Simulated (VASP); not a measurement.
A run of VASP 6.6.1:

The input INCAR:

```
PREC = Accurate ; ENCUT = 500
EDIFF = 1E-6 ; ISMEAR = -1
SIGMA = 0.1 ; LREAL = F
LASPH = T ; NELM = 120
ALGO = Normal ; ISIF = 2
LWAVE = F ; LCHARG = F
GGA = PE ; NBANDS = 18
GGA_COMPAT = F
```

File KPOINTS:

```
Automatic mesh
0
Gamma
  12 12 7
```

POSCAR

```
Sc
1.0
    1.6677124468      2.8885626902      0.0000000000
   -1.6677124468      2.8885626902      0.0000000000
    0.0000000000      0.0000000000      5.3103940000
Sc
2
Direct
    0.3333333333      0.3333333333      0.2500000000
    0.6666666667      0.6666666667      0.7500000000
```

Potentials or basis: VASP PAW PBE potentials, release 64 (Sc_sv).

The run is started by

```sh
$ cat potpaw_PBE.64/Sc_sv/POTCAR > POTCAR
$ mpirun -np 1 vasp_std > vasp.out
```

Hardware: 1 thread of Intel Xeon 8481C (shared host).

Q: How long does it take, and how much memory?

A: It took 87 s on 1 thread of Intel Xeon 8481C, on a shared host, peak memory 0.19 GiB. Counts: scf iterations 13, k points 76.
